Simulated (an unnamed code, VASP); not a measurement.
## Two plane-wave programs on Li5GeF

File INCAR:

```
SYSTEM = Li5GeF
PREC = Accurate
ENCUT = 600
EDIFF = 1E-6
ISMEAR = 0
SIGMA = 0.1
LREAL = .FALSE.
LASPH = .TRUE.
NELM = 60
ALGO = Normal
ISIF = 3
LWAVE = .FALSE.
LCHARG = .FALSE.
GGA = PE
IBRION = 2
NSW = 90
EDIFFG = -0.04
```

File KPOINTS:

```
Automatic mesh
0
G
  4 4 4
  0 0 0
```

Contents of POSCAR:

```
Li5GeF
1.0
    3.7445266300      0.0000000000      0.0000000000
    0.0000000000      3.7445266300      0.0000000000
    0.0000000000      0.0000000000      6.0099316700
Li Ge F
5 1 1
Direct
    0.5000000000      0.5000000000      0.0000000000
    0.5000000000      0.0000000000      0.6951825600
    0.0000000000      0.5000000000      0.3048174400
    0.5000000000      0.0000000000      0.3048174400
    0.0000000000      0.5000000000      0.6951825600
    0.0000000000      0.0000000000      0.5000000000
    0.0000000000      0.0000000000      0.0000000000
```

Input for the unnamed code:

```yaml
crystal:
  lattice:
    - [3.74452663, 0.0, 0.0]
    - [0.0, 3.74452663, 0.0]
    - [0.0, 0.0, 6.00993167]
  atoms:
    - { symbol: Li, position: [0.5, 0.5, 0.0] }
    - { symbol: Li, position: [0.5, 0.0, 0.69518256] }
    - { symbol: Li, position: [0.0, 0.5, 0.30481744] }
    - { symbol: Li, position: [0.5, 0.0, 0.30481744] }
    - { symbol: Li, position: [0.0, 0.5, 0.69518256] }
    - { symbol: Ge, position: [0.0, 0.0, 0.5] }
    - { symbol: F, position: [0.0, 0.0, 0.0] }
basis:
  ecutwfc: 420
kpoints:
  mp_grid: { grid: [4, 4, 4] }
hamiltonian:
  xc: pbe
scf:
  occupations: { method: gaussian, width: 0.1 }
  lower_state_search: "off"
output:
  forces: true
  stress: true
  eigenvalues: true
relax:
  adjacent_minimum: "off"
  f_tol: 0.04
  max_steps: 70
  cell: { stress_tol: 0.4 }
```

Change from the starting cell: species swapped into the CeIn5Rh type (P4/mmm, No. 123).

Alike in both runs: task relaxation of cell and atoms; functional PBE; k mesh 4 × 4 × 4; occupations gaussian, width 0.1 eV; no spin polarisation.

```csv
,VASP,unnamed code
version,VASP 6.6.1,unnamed code
potentials or method,"VASP PAW PBE potentials, release 64 (Li_sv, Ge_d, F)","scalar-relativistic, plane waves, PAW"
plane-wave cutoff (eV),600,420
valence electrons in the cell,36,36
```

The unnamed code gave:

* gap on the k mesh at the Fermi level, each at its own relaxed structure (eV): none
* relaxed volume (Å³/atom): 18.32
* relaxed length of the cell vector where the two differ most in proportion (Å): 8.408

Q: Which values does VASP return?

A: gap on the k mesh at the Fermi level, each at its own relaxed structure (eV): none; relaxed volume (Å³/atom): 16.74; relaxed length of the cell vector where the two differ most in proportion (Å): 7.507.

A gap of «none» marks a metal or a gap that the smearing closes. One of these differences is far larger than is usual between the two programs; its cause wasn't traced.

The k mesh is coarse, so the values compare programs but aren't converged. Noted on VASP's run: the cutoff is under 1.25 times that of the potentials, so the pressure is a little rough; the volume moved by over 15 %.

Cost of the runs:

- unnamed code: 49 s of wall time on 1 thread of an Arm Neoverse V2, started by `dft run input.yaml --threads 1 --pin off --max-ram 2048MiB --backend cpu --events-out ev --progress --plain --runs-dir out`.

Each run was timed once on a host shared with other jobs, which can slow it. The unnamed code's time covers its whole relaxation, of 16 steps. The unnamed code was a development build. These times show the scale of the cost.
